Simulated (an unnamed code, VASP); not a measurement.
KCl in VASP and in the unnamed code

File INCAR:

```
PREC     = Accurate       # precision mode
ENCUT    = 520            # plane-wave cutoff, eV
EDIFF    = 1E-6           # SCF threshold, eV
ISMEAR   = 0              # smearing method
SIGMA    = 0.01           # smearing width, eV
LREAL    = F              # projectors in reciprocal space
LASPH    = T              # aspherical terms in the spheres
NELM     = 100            # most SCF steps
ALGO     = Normal         # electronic algorithm
ISIF     = 2              # what is computed and relaxed
LWAVE    = F              # write WAVECAR
LCHARG   = F              # write CHGCAR
GGA      = CA             # functional
IBRION   = 2              # ionic algorithm
NSW      = 50             # ionic steps
EDIFFG   = -0.002         # ionic threshold
```

KPOINTS

```
regular mesh
0
Gamma
  6 6 6
```

File POSCAR:

```
KCl
1.0
    0.0151966713      3.0469325967      3.0469325967
    3.0469325967      0.0151966713      3.0469325967
    3.0469325967      3.0469325967      0.0151966713
K Cl
1 1
Direct
    0.0000000000      0.0000000000      0.0000000000
    0.5000000000      0.5000000000      0.5000000000
```

Input for the unnamed code:

```yaml
crystal:
  lattice:
    - [0.01519667131, 3.04693259671, 3.04693259671]
    - [3.04693259671, 0.01519667131, 3.04693259671]
    - [3.04693259671, 3.04693259671, 0.01519667131]
  atoms:
    - { symbol: K, position: [0.0, 0.0, 0.0] }
    - { symbol: Cl, position: [0.5, 0.5, 0.5] }
kpoints:
  mp_grid: { grid: [6, 6, 6] }
scf:
  occupations: { method: fixed }
  convergence: { dr2_threshold: 1.0e-10 }
hamiltonian:
  xc: lda
  pseudopotentials: { kind: all_electron, lapw: { basis_error: 0.0005 } }
output:
  forces: true
  stress: true
  eigenstates:
    kpoints:
      - [0.0, 0.0, 0.0]
      - [-0.5, 0.0, -0.5]
      - [0.0, -0.5, -0.5]
      - [-0.5, -0.5, 0.0]
      - [-0.5, 0.0, 0.0]
      - [0.0, -0.5, 0.0]
      - [0.0, 0.0, -0.5]
      - [-0.5, -0.5, -0.5]
relax:
  f_tol: 0.002
  max_steps: 30
```

Change from the starting cell: equal xy, yz and zx engineering shears of +0.5 %.

Alike in both runs: task relaxation of the atoms; functional LDA; k mesh 6 × 6 × 6; no spin polarisation.

|  | VASP | unnamed code |
| --- | --- | --- |
| version | VASP 6.6.1 | unnamed code |
| potentials or method | VASP PAW LDA potentials, release 64 (K_sv, Cl), cutoff 520 eV | all-electron LAPW, scalar-relativistic |
| occupations | gaussian, width 0.01 eV | fixed |

VASP gave:

| Property | Result |
| --- | --- |
| gap on the k mesh at the Fermi level, each at its own relaxed structure (eV) | 5.11 |

Q: What did the unnamed code give for the same quantities?

A: gap on the k mesh at the Fermi level, each at its own relaxed structure (eV): 5.10.

LDA's correlation is that of Perdew and Zunger in VASP and of Perdew and Wang (1992) in the unnamed code. The unnamed code ran all-electron here, and VASP with PAW potentials.

Noted on VASP's run: the relaxation stopped at its first step, so nothing moved.

Run times:

|  | VASP | unnamed code |
| --- | --- | --- |
| wall time | not given | 5 s |
| run on | 1 core | 1 thread |
| processor | Intel Xeon Platinum 8488C (Sapphire Rapids) | Intel Xeon Platinum 8488C (Sapphire Rapids) |
| launch command | `mpirun -np 1 vasp_std > vasp.out` | `dft run input.yaml --threads 1 --pin off --max-ram 3072MiB --backend cpu --events-out ev --progress --plain --runs-dir out` |

Each run was timed once on a host shared with other jobs, which can slow it. The unnamed code's time covers its whole relaxation. The unnamed code was a development build. These times show the scale of the cost.
